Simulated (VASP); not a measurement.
Wanted: the native input for a VASP 6.6.1 run.

```
Task                   : single point
Functional             : PBE
Potentials or basis    : VASP PAW PBE potentials, release 64 (H)
Cutoff                 : 500 eV
k mesh                 : 11 × 11 × 11
Occupations            : gaussian, width 0.1 eV
Spin                   : no spin polarisation
Dipole correction      : no
Further INCAR settings : ALGO = Normal; EDIFF = 1e-06; NBANDS = 8
```

The structure of H lies in POSCAR:

```
H
1.0
   -1.6915344700      1.6915344700      2.0584739900
    1.6915344700     -1.6915344700      2.0584739900
    1.6915344700      1.6915344700     -2.0584739900
H
2
Direct
    0.0901377100      0.0901377100      0.0000000000
    0.9098622900      0.9098622900      0.0000000000
```

The input as run:

INCAR

```
PREC = Accurate ; ENCUT = 500
EDIFF = 1E-6 ; ISMEAR = 0
SIGMA = 0.1 ; LREAL = False
LASPH = True ; NELM = 120
ALGO = Normal ; ISIF = 2
LWAVE = False ; LCHARG = False
GGA = PE ; NBANDS = 8
GGA_COMPAT = False
```

KPOINTS

```
Automatic mesh
0
Gamma
  11 11 11
```

Potentials or basis: VASP PAW PBE potentials, release 64 (H).

Run with:

```console
$ cat potpaw_PBE.64/H/POTCAR > POTCAR
$ mpirun -np 1 vasp_std > vasp.out
```

Results of the run:

```
Pressure               : 0.6 GPa
Largest force          : 0.266 eV/Å
Band gap on the k mesh : 9.05 eV (least direct gap 9.84 eV)
```

Caveat: this functional lacks dispersion, which holds the molecules together, so the pressure and a relaxed volume are unreliable.

Run time: 13 s on 1 thread of AMD EPYC 7R13 Processor (Zen 3), on a shared host, peak memory 0.11 GiB.
